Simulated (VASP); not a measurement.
# TmGa3Hg3As2N4 (P1) in VASP: further runs

The runs below take TmGa3Hg3As2N4 through single point, with PBE.

All numbers are computed with VASP 6.6.1; they aren't measurements. Logs are shortened: lines on timing, memory, paths and dates and some standing lists are left out, and cuts for length are marked.

### Step 1. The cell of the first run

The typed cell holds 13 atoms: a = 6.161 Å, b = 6.280 Å, c = 6.858 Å, α = 101.65°, β = 109.73°, γ = 92.26°.

### Step 2. Single point, PBE (atoms taken out)

INCAR

```
PREC     = Accurate       # precision mode
ENCUT    = 600            # plane-wave cutoff, eV
EDIFF    = 1E-6           # SCF threshold, eV
ISMEAR   = 0              # smearing method
SIGMA    = 0.15           # smearing width, eV
LREAL    = False          # projectors in reciprocal space
LASPH    = True           # aspherical terms in the spheres
NELM     = 200            # most SCF steps
ALGO     = Normal         # electronic algorithm
ISIF     = 2              # what is computed and relaxed
LWAVE    = False          # write WAVECAR
LCHARG   = False          # write CHGCAR
GGA      = PE             # functional
NBANDS   = 69             # bands
GGA_COMPAT= False        
LMAXMIX  = 6              # l up to which the mixer works
```

KPOINTS

```
Automatic mesh
0
Gamma
  2 2 2
```

POSCAR

```
TmGa3Hg3As2N4
1.0
    6.0564667595     -0.1727234677     -1.1173559077
   -0.2003287859      6.2400414622     -0.6819533656
   -1.1339762032     -0.6949748696      6.7273987770
Tm Ga Hg As N
1 3 3 2 4
Direct
   -0.0189949007      0.8951939249      0.1370844747
    0.6909419579      0.7819345856      0.4733897278
    0.1330793853      0.5363254496      0.3793039032
    0.3927406248      0.0949196422      0.4979501676
    1.0183257788      0.3738239335      0.7687792444
    0.2854830199      0.8581335498      0.8365242787
    0.4799305683      0.4795283194      0.0427383504
    0.6830823415      0.1270781396      0.8522644730
    0.7023400336      0.2015983520      0.3589513075
    0.8152662835      0.8652327133      0.7820451558
    0.1359588855      0.2283106638      0.3546577077
    0.3403702903      0.7679496385      0.3631584554
    0.8455736214      0.6647330778      0.2837136239
```

Potentials or basis: VASP PAW PBE potentials, release 64 (Tm_3, Ga_d, Hg, As, N), 4f in core.

Command:

```bash
$ cat potpaw_PBE.64/Tm_3/POTCAR potpaw_PBE.64/Ga_d/POTCAR potpaw_PBE.64/Hg/POTCAR potpaw_PBE.64/As/POTCAR potpaw_PBE.64/N/POTCAR > POTCAR
$ mpirun -np 1 vasp_std > vasp.out
```

OUTCAR:

```text
PREC = Accurate
   ENCUT = 600
   EDIFF = 1E-6
   ISMEAR = 0
   LREAL = False
   LASPH = True
   NELM = 200
   ISIF = 2
   GGA = PE

 ion  position               nearest neighbor table
   1  0.981  0.895  0.137-  13 2.20  10 2.26  11 2.27  12 2.50   8 2.87   4 2.90   3 3.06   9 3.13
                             6 3.21   7 3.75   5 3.78
   2  0.691  0.782  0.473-  13 1.91  10 1.94  12 2.02   4 2.76   9 2.90   7 2.99
   3  0.133  0.536  0.379-  11 1.91  13 1.94  12 1.94   1 3.06   6 3.18   5 3.32
   4  0.393  0.095  0.498-  11 1.89  12 2.04   8 2.45   9 2.53   2 2.76   1 2.90   6 3.22
   5  0.018  0.374  0.769-   9 2.79   7 2.79   8 2.81   6 3.27   3 3.32   6 3.73   1 3.78
   6  0.285  0.858  0.837-  10 2.80   8 2.88   7 3.09   3 3.18   1 3.21   4 3.22   5 3.27   5 3.73
                             7 3.86
   7  0.480  0.480  0.043-  13 2.38   5 2.79   8 2.89   2 2.99   9 3.06   6 3.09   1 3.75   6 3.86

   8  0.683  0.127  0.852-  10 1.91   4 2.45   5 2.81   1 2.87   6 2.88   7 2.89
   9  0.702  0.202  0.359-   4 2.53   5 2.79   2 2.90   7 3.06   1 3.13
  10  0.815  0.865  0.782-   8 1.91   2 1.94   1 2.26   6 2.80
  11  0.136  0.228  0.355-   4 1.89   3 1.91   1 2.27
  12  0.340  0.768  0.363-   3 1.94   2 2.02   4 2.04   1 2.50
  13  0.846  0.665  0.284-   2 1.91   3 1.94   1 2.20   7 2.38

  LATTYP: Found a triclinic cell.
 ALAT       =     6.8576079214
 B/A-ratio  =     1.5536554997
 C/A-ratio  =     1.2666253884
 COS(alpha) =     0.0205254240
 COS(beta)  =     0.4040062258
 COS(gamma) =     0.8388812269

  Lattice vectors:

 A1 = (   1.1339762032,   0.6949748696,  -6.7273987770)
 A2 = (   7.1904429627,   0.5222514019,  -7.8447546847)
 A3 = (  -4.7221617704,  -5.3723431249,  -4.9280895037)

Analysis of symmetry for initial positions (statically):
=====================================================================
 Subroutine PRICEL returns:
 Original cell was already a primitive cell.

 Routine SETGRP: Setting up the symmetry group for a
 triclinic supercell.

 Subroutine GETGRP returns: Found  1 space group operations
 (whereof  1 operations were pure point group operations)
 out of a pool of  2 trial point group operations.

The static configuration has the point symmetry C_1 .

Analysis of symmetry for dynamics (positions and initial velocities):
=====================================================================
 Subroutine PRICEL returns:
 Original cell was already a primitive cell.

 Routine SETGRP: Setting up the symmetry group for a
 triclinic supercell.

 Subroutine GETGRP returns: Found  1 space group operations
 (whereof  1 operations were pure point group operations)
 out of a pool of  2 trial point group operations.

The dynamic configuration has the point symmetry C_1 .

 Subroutine INISYM returns: Found  1 space group operations
 (whereof  1 operations are pure point group operations),
 and found     1 'primitive' translations

----------------------------------------------------------------------------------------

                                     Primitive cell

  volume of cell :     242.9471

  direct lattice vectors                    reciprocal lattice vectors
     6.056466760 -0.172723468 -1.117355908     0.170840906  0.008730338  0.029698981
    -0.200328786  6.240041462 -0.681953366     0.007979160  0.162493020  0.018131338
    -1.133976203 -0.694974870  6.727398777     0.029183867  0.017921869  0.155416543

  length of vectors
     6.161096268  6.280390869  6.857607921     0.173622761  0.163696041  0.159145195

  position of ions in fractional coordinates (direct lattice)
     0.981005099  0.895193925  0.137084475
     0.690941958  0.781934586  0.473389728
     0.133079385  0.536325450  0.379303903
     0.392740625  0.094919642  0.497950168
     0.018325779  0.373823933  0.768779244
     0.285483020  0.858133550  0.836524279
     0.479930568  0.479528319  0.042738350
     0.683082341  0.127078140  0.852264473
     0.702340034  0.201598352  0.358951307
     0.815266284  0.865232713  0.782045156
     0.135958886  0.228310664  0.354657708
[... 52 lines left out ...]
     AMIX     =   0.40;   BMIX     =  1.00
     AMIX_MAG =   1.60;   BMIX_MAG =  1.00
  volume/ion in A,a.u.               =      18.69       126.11
  Fermi-wavevector in a.u.,A,eV,Ry     =   1.272153  2.404020 22.019289  1.618372
  Thomas-Fermi vector in A             =   2.405047
   LORBIT       =      0    0 simple, 1 ext, 2 COOP (PROOUT), +10 PAW based schemes
   GGA     = PE    functional components
   LHFCALC =     F    Hartree Fock is set to
   AEXX    =    0.0000 exact exchange contribution
   IVDW    =     0    specifies the selected vdW correction
   LEPSILON=     F    determine dielectric tensor
   LRPA    =     F    only Hartree local field effects (RPA)
 non-spin polarized calculation
 Gauss-broadening in eV      SIGMA  =   0.15
  energy-cutoff  :      600.00
  volume of cell :      242.95
 maximum number of plane-waves:      8136
 NGX is ok and might be reduce to    50
   NGX = 25   NGY = 25   NGZ = 27

 number of electron     114.0000002 magnetization

 Free energy of the ion-electron system (eV)
  ---------------------------------------------------
  ext. energy  EPLUGINS =         0.00000000
  ---------------------------------------------------
  free energy    TOTEN  =       -56.20358398 eV

  energy without entropy =      -56.20239926  energy(sigma->0) =      -56.20299162

 E-fermi :   3.5674     XC(G=0): -10.2152

 val. band max:        3.3084435320   @ k =   0.5000   0.5000   0.5000
 cond. band min:       3.8237756667   @ k =  -0.0000   0.0000   0.5000
 fundamental gap:      0.5153321348
 Fermi energy:         3.5674359042

 k-point     1 :       0.0000    0.0000    0.0000
  band No.  band energies     occupation
      1     -21.5410      2.00000
      2     -21.4532      2.00000
      3     -21.4166      2.00000
      4     -12.5550      2.00000
      5     -12.1598      2.00000
      6     -12.1127      2.00000
[... 61 lines left out ...]
     68       8.0426      0.00000
     69       8.3703      0.00000
[... 502 lines left out ...]
     68       8.2078      0.00000
     69       8.3560      0.00000

------------------------ aborting loop because EDIFF is reached ----------------------------------------

  FORCE on cell =-STRESS in cart. coord.  units (eV):
  Direction    XX          YY          ZZ          XY          YZ          ZX
  --------------------------------------------------------------------------------------
  -------------------------------------------------------------------------------------
  Total        0.8406920      1.0350574      1.1117565      0.2068073     -0.2230018     -0.1360453
  in kB        5.5441595      6.8259521      7.3317646      1.3638443     -1.4706427     -0.8971860
  external PRESSURE =       6.5672921 kB  Pullay stress =       0.0000000 kB

 VOLUME and BASIS-vectors are now :
 -----------------------------------------------------------------------------
  energy-cutoff  :      600.00
  volume of cell :      242.95
      direct lattice vectors                 reciprocal lattice vectors
     6.056466760 -0.172723468 -1.117355908     0.170840906  0.008730338  0.029698981
    -0.200328786  6.240041462 -0.681953366     0.007979160  0.162493020  0.018131338
    -1.133976203 -0.694974870  6.727398777     0.029183867  0.017921869  0.155416543

 POSITION                                       TOTAL-FORCE (eV/Angst)
 -----------------------------------------------------------------------------------
      5.60664      5.32133     -0.78439         0.037727     -0.028462     -0.087687
      3.49121      4.43097      1.87941         0.016260      0.005347      0.070465
      0.26843      3.06010      2.03728         0.027764     -0.014674      0.006615
      1.79494      0.17840      2.84635         0.003718      0.024570      0.003940
     -0.83568      1.79523      4.89648         0.004618      0.010999      0.005755
      0.60851      4.72412      4.72344        -0.012995      0.022258     -0.012143
      2.76216      2.87968     -0.57575        -0.025803     -0.039115     -0.024029
      3.14516      0.08269      4.88362        -0.006812      0.060134      0.014151
      3.80627      0.88721      1.49256        -0.050988     -0.015813     -0.009125
      3.87748      4.71477      3.76014         0.013550     -0.066308     -0.105859
      0.37552      1.15471      2.07831         0.022625      0.099356      0.030480
      1.49579      4.48086      1.53909        -0.013605     -0.011650      0.014427
      4.66630      3.80474      0.51053        -0.016057     -0.046642      0.093011
 -----------------------------------------------------------------------------------
    total drift:                                0.000498     -0.000287     -0.000193

  FREE ENERGIE OF THE ION-ELECTRON SYSTEM (eV)
  ---------------------------------------------------
  free  energy   TOTEN  =       -56.2035839820 eV

  energy  without entropy=      -56.2023992609  energy(sigma->0) =      -56.20299162
```

It took 3.8 min on 1 thread of Intel Xeon Platinum 8488C (Sapphire Rapids), shared host; peak memory 0.48 GiB.

Results:

```
Free energy            : -56.2036 eV
Pressure               : 0.7 GPa
Largest force          : 0.126 eV/Å
Band gap on the k mesh : zero (bands 57 and 58 overlap by 0.80 eV)
```

Forces on the atoms (eV/Å):
```
Tm   0.038 -0.028 -0.088
Ga   0.016  0.005  0.070
Ga   0.028 -0.015  0.007
Ga   0.004  0.025  0.004
Hg   0.005  0.011  0.006
Hg  -0.013  0.022 -0.012
Hg  -0.026 -0.039 -0.024
As  -0.007  0.060  0.014
As  -0.051 -0.016 -0.009
N    0.014 -0.066 -0.106
N    0.023  0.099  0.030
N   -0.014 -0.012  0.014
N   -0.016 -0.047  0.093
```

Caveat: the k points lie up to 0.55 Å⁻¹ apart, too coarse for converged energies and pressures of a metal; the cell differs from its parent crystal (atoms taken out); spin-orbit coupling is left out, which moves the levels of the heavy elements; the 4f electrons are frozen in the core, so they carry no moment and show no levels; the run has no spin polarisation. Spin polarisation is off, so any magnetic state and its effect on volume and gap are missing.

### Step 3. Single point, PBE (atoms taken out)

INCAR

```
SYSTEM = TmGa3Hg3As2N4
  PREC = Accurate
  ENCUT = 600
  EDIFF = 1E-6
  ISMEAR = 0
  SIGMA = 0.15
  LREAL = .False.
  LASPH = .True.
  NELM = 200
  ALGO = Normal
  ISIF = 2
  LWAVE = .False.
  LCHARG = .True.
  GGA = PE
  LELF = .True.
  LVHAR = .True.
  NBANDS = 69
  GGA_COMPAT = .False.
  LMAXMIX = 6
```

KPOINTS

```
Automatic mesh
0
Gamma
  3 2 2
  0 0 0
```

POSCAR

```
TmGa3Hg3As2N4
1.0
    3.2966575418      0.0337126029      0.3999317317
    0.0441068962      8.1152404950     -1.4092923233
   -0.7103776604     -3.6784216689     10.4622505932
Tm Ga Hg As N
1 3 3 2 4
Direct
    0.7017893355      0.8624377079      0.6886957925
    0.7197130753      0.3481662632      0.5569308332
    0.2374349930      0.6006932578      0.4515032544
    0.2266385856      0.0394906293      0.4944429439
    0.3915772755      0.4364412901      0.1930449941
    0.7303049762      0.9358998231      0.1905323392
    1.1734340527      0.4534812480      0.8627844679
    0.7016947079      0.7785301412     -0.0686596845
    0.6519062337      0.2373712826      0.9368503587
    0.2081188079      0.3098526729      0.6280377379
    0.2190301320      0.8793756102      0.5736375689
    0.7277400181      0.5598748934      0.5312328507
    0.7402568066      0.0590912304      0.4052405132
```

Potentials or basis: VASP PAW PBE potentials, release 64 (Tm_3, Ga_d, Hg, As, N), 4f in core.

Command:

```bash
$ cat potpaw_PBE.64/Tm_3/POTCAR potpaw_PBE.64/Ga_d/POTCAR potpaw_PBE.64/Hg/POTCAR potpaw_PBE.64/As/POTCAR potpaw_PBE.64/N/POTCAR > POTCAR
$ mpirun -np 1 vasp_std > vasp.out
```

Run time: 7.5 min. Hardware: 1 thread of Intel Xeon Platinum 8488C (Sapphire Rapids), shared host; peak memory 0.55 GiB.

Results (log left out):

| Property | Result |
| --- | --- |
| Free energy | -58.7199 eV |
| Pressure | 0.3 GPa |
| Largest force | 0.179 eV/Å |
| Band gap on the k mesh | zero (bands 57 and 58 overlap by 1.99 eV) |

Forces on the atoms (eV/Å):
```
Tm  -0.037  0.054  0.167
Ga   0.005  0.033 -0.005
Ga   0.006 -0.077  0.004
Ga   0.008 -0.021 -0.039
Hg   0.014  0.010 -0.022
Hg   0.004  0.058 -0.142
Hg  -0.005  0.017  0.033
As   0.003 -0.055  0.019
As  -0.004  0.010  0.033
N   -0.005  0.003 -0.053
N    0.024  0.099 -0.125
N   -0.008 -0.105 -0.047
N   -0.006 -0.025  0.177
```

Stress tensor (GPa, compression positive):
```
 0.27  0.01 -0.05
 0.01  0.08  0.06
-0.05  0.06  0.67
```

Levels at points of the mesh, in eV from the Fermi level:
```csv
k point,band 54,band 55,band 56,band 57,band 58,band 59
"(0.00, 0.00, 0.00)",-1.14,-0.98,-0.60,0.84,1.16,1.65
"(0.00, 0.50, 0.00)",-1.29,-1.07,-0.71,1.23,1.72,2.22
"(0.00, 0.00, 0.50)",-0.98,-0.74,-0.63,0.77,1.20,1.65
"(0.00, 0.50, 0.50)",-1.37,-1.06,-0.79,1.05,2.01,2.12
```

Caveat: the k points lie up to 0.63 Å⁻¹ apart, too coarse for converged energies and pressures of a metal; the cell differs from its parent crystal (atoms taken out); spin-orbit coupling is left out, which moves the levels of the heavy elements; the 4f electrons are frozen in the core, so they carry no moment and show no levels; the run has no spin polarisation. Spin polarisation is off, so any magnetic state and its effect on volume and gap are missing.

### Step 4. Single point, PBE (atoms taken out)

INCAR

```
ALGO     = Normal         # electronic algorithm
EDIFF    = 1E-6           # SCF threshold, eV
ENCUT    = 600            # plane-wave cutoff, eV
GGA      = PE             # functional
GGA_COMPAT= F            
ISIF     = 2              # what is computed and relaxed
ISMEAR   = 0              # smearing method
LASPH    = T              # aspherical terms in the spheres
LCHARG   = T              # write CHGCAR
LELF     = T              # ELF
LMAXMIX  = 6              # l up to which the mixer works
LREAL    = F              # projectors in reciprocal space
LVHAR    = T            
LWAVE    = F              # write WAVECAR
NBANDS   = 69             # bands
NELM     = 200            # most SCF steps
PREC     = Accurate       # precision mode
SIGMA    = 0.15           # smearing width, eV
```

KPOINTS

```
k-points
0
Gamma
  2 2 2
```

POSCAR

```
TmGa3Hg3As2N4
1.0
    5.6938960266      0.6013221543      0.0373203325
    0.7371884750      6.5687963235     -0.8287006697
    0.2180130346     -0.5450478043      7.4610338449
Tm Ga Hg As N
1 3 3 2 4
Direct
    0.0020634298      0.0961105808      0.9153793176
    0.0986376956      0.3101046172      0.6154383046
    0.4232203997      0.8503892845      0.6231715779
    0.5328897049      0.3221560940      0.8231324245
    0.6898944007      0.1345916437      0.3077922424
    0.4722412873      0.5910504396      0.2172009212
    0.8742146006      0.7920942022      0.5133286254
    0.2088715511      0.6413793011      0.7958124818
    0.2190225675      0.0950214312      0.3001597018
    0.2494312866      0.8426214221      0.3942420582
    0.3174357712      0.1356128714      0.7676883853
    0.6932616420      0.3346724488      0.0578652625
    0.8217426630      0.2126915835      0.6748887470
```

Command:

```bash
$ cat potpaw_PBE.64/Tm_3/POTCAR potpaw_PBE.64/Ga_d/POTCAR potpaw_PBE.64/Hg/POTCAR potpaw_PBE.64/As/POTCAR potpaw_PBE.64/N/POTCAR > POTCAR
$ mpirun -np 1 vasp_std > vasp.out
```

Run time: 6.7 min. Hardware: 1 thread of Intel Xeon Platinum 8488C (Sapphire Rapids), shared host; peak memory 0.5 GiB.

Results (log left out):

```
Free energy            : -55.9522 eV
Pressure               : 0.8 GPa
Largest force          : 0.162 eV/Å
Band gap on the k mesh : 0.01 eV (least direct gap 0.48 eV)
```

Forces in eV/Å, atoms in the order of the input:
```
Tm  -0.005 -0.110  0.020
Ga  -0.031  0.007 -0.030
Ga  -0.005  0.004 -0.012
Ga   0.007 -0.032 -0.031
Hg  -0.041 -0.034  0.021
Hg  -0.040  0.055  0.018
Hg  -0.010 -0.031  0.017
As  -0.035 -0.006  0.004
As   0.023  0.055 -0.029
N   -0.022  0.075  0.085
N    0.154  0.033 -0.040
N   -0.014 -0.038 -0.054
N    0.020  0.021  0.030
```

Stress tensor (GPa, compression positive):
```
 0.64 -0.08 -0.40
-0.08  0.76 -0.10
-0.40 -0.10  0.96
```

Levels at points of the mesh, in eV from the valence-band top:
```csv
k point,band 54,band 55,band 56,band 57,band 58,band 59,band 60,band 61
"(0.00, 0.00, 0.00)",-1.41,-0.94,-0.77,-0.49,0.23,1.62,1.75,1.83
"(0.50, 0.00, 0.00)",-1.03,-0.67,-0.53,-0.36,1.45,1.51,2.24,2.57
"(0.00, 0.50, 0.00)",-1.33,-1.01,-0.97,-0.48,0.01,1.54,2.24,2.62
"(0.50, 0.50, 0.00)",-1.03,-1.00,-0.52,-0.47,1.15,2.03,2.21,2.77
"(0.00, 0.00, 0.50)",-1.29,-0.95,-0.87,-0.63,0.16,1.48,1.85,2.50
"(0.50, 0.00, 0.50)",-1.36,-0.92,-0.27,0.00,1.81,1.91,2.26,2.68
"(0.00, 0.50, 0.50)",-1.26,-1.19,-0.85,-0.77,0.51,1.58,1.74,2.36
"(0.50, 0.50, 0.50)",-1.29,-1.01,-0.52,-0.03,1.50,1.64,2.00,2.77
```

Caveat: the k points lie up to 0.56 Å⁻¹ apart; the cell differs from its parent crystal (atoms taken out); the smearing spreads over this small gap; spin-orbit coupling is left out, which moves the levels of the heavy elements; the 4f electrons are frozen in the core, so they carry no moment and show no levels.

### Step 5. Summary

| cell | k mesh | gap on the mesh (eV) | pressure (GPa) | largest force (eV/Å) |
| --- | --- | --- | --- | --- |
| a = 6.161, b = 6.280, c = 6.858 Å, angles 101.7, 109.7, 92.3°, 13 atoms, atomic positions A | 2 × 2 × 2 | none | 0.7 | 0.13 |
| a = 3.321, b = 8.237, c = 11.113 Å, angles 119.2, 87.3, 90.3°, 13 atoms, atomic positions B | 3 × 2 × 2 | none | 0.3 | 0.18 |
| a = 5.726, b = 6.662, c = 7.484 Å, angles 101.1, 88.4, 77.7°, 13 atoms, atomic positions C | 2 × 2 × 2 | 0.01 | 0.8 | 0.16 |

Alike in all rows: task single point; level PBE; potentials or basis VASP PAW PBE potentials, release 64 (Tm_3, Ga_d, Hg, As, N), 4f in core; no spin polarisation; cutoff (eV) 600; smearing gaussian 0.15 eV.

Caveats: all runs use coarse meshes; spin-orbit coupling is left out, which moves the levels of the heavy elements; the 4f electrons are frozen in the core, so they carry no moment and show no levels; the run has no spin polarisation (at least some runs); the smearing spreads over this small gap (at least some runs).

Absolute energies hang on the potentials; compare differences alone.

The gap in the log of VASP goes by the Fermi energy; the results here count the filled bands.